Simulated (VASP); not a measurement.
Write the native input for VASP 6.6.1 that does the following.

```
Task                   : single point
Functional             : PBE
Potentials or basis    : VASP PAW PBE potentials, release 64 (Yb, B, P)
Cutoff                 : 520 eV
k mesh                 : 8 × 8 × 8
Occupations            : gaussian, width 0.1 eV
Spin                   : no spin polarisation
Dipole correction      : no
Further INCAR settings : ALGO = Normal; EDIFF = 1e-06; NBANDS = 54
```

The structure of Yb3BP3 lies in POSCAR:

```
Yb3BP3
1.0
    5.5515476322      0.0000000000      0.0000000000
    0.0000000000      5.5515476322      0.0000000000
    0.0000000000      0.0000000000      5.5515476322
Yb B P
3 1 3
Direct
    0.5000000000      0.5000000000      0.0000000000
    0.0000000000      0.5000000000      0.5000000000
    0.5000000000      0.0000000000      0.5000000000
    0.5000000000      0.5000000000      0.5000000000
    0.5000000000      0.0000000000      0.0000000000
    0.0000000000      0.5000000000      0.0000000000
    0.0000000000      0.0000000000      0.5000000000
```

One way to write it, as run:

INCAR

```
SYSTEM = Yb3BP3
PREC = Accurate
ENCUT = 520
EDIFF = 1E-6
ISMEAR = 0
SIGMA = 0.1
LREAL = .FALSE.
LASPH = .TRUE.
NELM = 100
ALGO = Normal
ISIF = 2
LWAVE = .FALSE.
LCHARG = .FALSE.
GGA = PE
NBANDS = 54
```

KPOINTS

```
Automatic mesh
0
G
  8 8 8
  0 0 0
```

Potentials or basis: VASP PAW PBE potentials, release 64 (Yb, B, P).

Launch:

```sh
$ cat potpaw_PBE.64/Yb/POTCAR potpaw_PBE.64/B/POTCAR potpaw_PBE.64/P/POTCAR > POTCAR
$ mpirun -np 1 vasp_std > vasp.out
```

It gave:

```
Pressure               : -2.7 GPa
Band gap on the k mesh : zero (bands 45 and 46 overlap by 0.93 eV)
```

Caveat: spin-orbit coupling is left out, which moves the levels of the heavy elements.

It took 15 min on 1 thread of AMD EPYC 9R45 96-Core Processor (Zen 5), on a shared host, peak memory 0.42 GiB.
